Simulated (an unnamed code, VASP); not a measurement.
# SiNi in VASP and in the unnamed code

```
Si Ni
1.0
     5.09913    0.00000    0.00000
     0.00000    3.34208    0.00000
     0.00000    0.00000    5.54123
Si Ni
4 4
Direct
  0.32279 0.75000 0.08497
  0.17721 0.25000 0.58497
  0.82279 0.75000 0.41503
  0.67721 0.25000 0.91503
  0.00957 0.25000 0.18702
  0.49043 0.75000 0.68702
  0.50957 0.25000 0.31298
  0.99043 0.75000 0.81298
```

Alike in both runs: functional PBE; dispersion D3(BJ); k mesh 8 × 10 × 6; occupations gaussian, width 0.1 eV; no spin polarisation.

The unnamed code relaxed the structure, and its values are those at the end. VASP's run is a single point on that final structure, the one shown.

```csv
,VASP,unnamed code
version,VASP 6.6.1,unnamed code
potentials or method,"VASP PAW PBE potentials, release 64 (Si, Ni)","scalar-relativistic, plane waves, PAW"
plane-wave cutoff (eV),520,420
valence electrons in the cell,56,88
```

VASP gave:

| Item | Value |
| --- | --- |
| gap on the k mesh at the Fermi level (eV) | none |
| pressure (GPa) | 0.0 |
| rms of the force components (eV/Å) | 0.006 |

Problem. Which values does the unnamed code return?

Solution. gap on the k mesh at the Fermi level (eV): none; pressure (GPa): 0.0; rms of the force components (eV/Å): 0.002.

A gap of «none» marks a metal or a gap that the smearing closes. VASP's potentials hold 56 valence electrons a cell and the unnamed code's 88, so a difference there can come from the potentials and not from the codes.

Time and hardware:

|  | VASP | unnamed code |
| --- | --- | --- |
| wall time | not given | 32 s |
| run on | 1 core | 4 threads |
| processor | AMD EPYC 7R43 (Zen 3) | Intel Xeon Platinum 8488C (Sapphire Rapids) |
| launch command | `mpirun -np 1 vasp_std > vasp.out` | `dft run input.yaml --threads 4 --pin off --max-ram 10240MiB --backend cpu --events-out ev --progress --plain --runs-dir out` |

Each run was timed once on a host shared with other jobs, which can slow it. The unnamed code's time covers its whole relaxation, of 5 steps. The unnamed code was a development build. These times show the scale of the cost.
